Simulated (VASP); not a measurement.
Here is a VASP 6.6.1 calculation.

The input INCAR:

```
PREC = Accurate ; ENCUT = 600
EDIFF = 1E-6 ; ISMEAR = 0
SIGMA = 0.1 ; LREAL = False
LASPH = True ; NELM = 120
ALGO = Normal ; ISIF = 2
LWAVE = False ; LCHARG = False
GGA = PE ; IVDW = 12
NBANDS = 33 ; GGA_COMPAT = False
```

The input KPOINTS:

```
Automatic mesh
0
Gamma
  6 6 6
```

POSCAR

```
TiO2
1.0
   -1.8900000000      1.8900000000      4.7800000000
    1.8900000000     -1.8900000000      4.7800000000
    1.8900000000      1.8900000000     -4.7800000000
Ti O
2 4
Direct
    0.0000000000      0.0000000000      0.0000000000
    0.7500000000      0.2500000000      0.5000000000
    0.2080000000      0.2080000000      0.0000000000
    0.9580000000      0.4580000000      0.5000000000
    0.5420000000      0.0420000000      0.5000000000
    0.7920000000      0.7920000000      0.0000000000
```

Potentials or basis: VASP PAW PBE potentials, release 64 (Ti_sv, O).

Run with:

```console
$ cat potpaw_PBE.64/Ti_sv/POTCAR potpaw_PBE.64/O/POTCAR > POTCAR
$ mpirun -np 1 vasp_std > vasp.out
```

Q: Predict the pressure.

A: 1.6 GPa.

Q: Estimate the dispersion energy per atom.

A: -0.225 eV.

Q: What does it give for the band gap on the k mesh?

A: 2.15 eV (least direct gap 2.45 eV).

Stress tensor (GPa, compression positive):
```
1.62 0.00 0.00
0.00 1.62 0.00
0.00 0.00 1.72
```

A k mesh can miss the band edges.

The PBE+D3(BJ) single point behind this (6 atoms in its input) took 2.9 min (wall time) on one MPI rank of Intel Xeon (Emerald Rapids). The host was shared with other jobs, which can slow a run.
